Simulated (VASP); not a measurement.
TiB2:

```
Ti B
1.0
     3.00000    0.00000    0.00000
    -1.50000    2.59808    0.00000
     0.00000    0.00000    3.30000
Ti B
1 2
Direct
  0.00000 0.00000 0.00000
  0.33333 0.66667 0.50000
  0.66667 0.33333 0.50000
```

- Program: VASP 6.6.1
- Task: relaxation of cell and atoms
- Functional: PBE
- Potentials or basis: VASP PAW PBE potentials, release 64 (Ti_sv, B)
- Cutoff: 500 eV
- k mesh: 8 × 8 × 6
- Occupations: fermi-dirac, width 0.05 eV
- Spin: no spin polarisation

At the start: pressure 1.0 GPa; volume 8.57 Å³/atom.

Where does the relaxation end?

Over 5 steps the energy falls by 8.8 meV/atom and the volume is 8.56 Å³/atom (-0.2 %); space group P6/mmm (No. 191, to 0.1 Å) before and after.

Step by step:
```
step  energy change (eV)  largest force (eV/Å)  pressure (GPa)  volume (Å³)
   1              0.0000                0.0000            1.04        25.72
   2             -0.0243                0.0000           -2.37        25.92
   3             -0.0250                0.0000           -1.93        25.89
   4             -0.0256                0.0000            1.47        25.53
   5             -0.0264                0.0000           -0.01        25.68
```

Final structure:
```cif
data_structure
_symmetry_space_group_name_H-M 'P 1'
_symmetry_Int_Tables_number 1
_cell_length_a 3.0332
_cell_length_b 3.0332
_cell_length_c 3.2234
_cell_angle_alpha 90.000
_cell_angle_beta 90.000
_cell_angle_gamma 120.000
_cell_volume 25.68
loop_
_atom_site_label
_atom_site_type_symbol
_atom_site_fract_x
_atom_site_fract_y
_atom_site_fract_z
_atom_site_occupancy
Ti1 Ti 0.00000 0.00000 0.00000 1
B1 B 0.33333 0.66667 0.50000 1
B2 B 0.66667 0.33333 0.50000 1
```

The PBE cell relaxation behind this (3 atoms in its input) took 35 s of wall time on one MPI rank of Intel Xeon 8481C. The command was `mpirun -np 1 vasp_std > vasp.out`. The host was shared, so the time is rough.
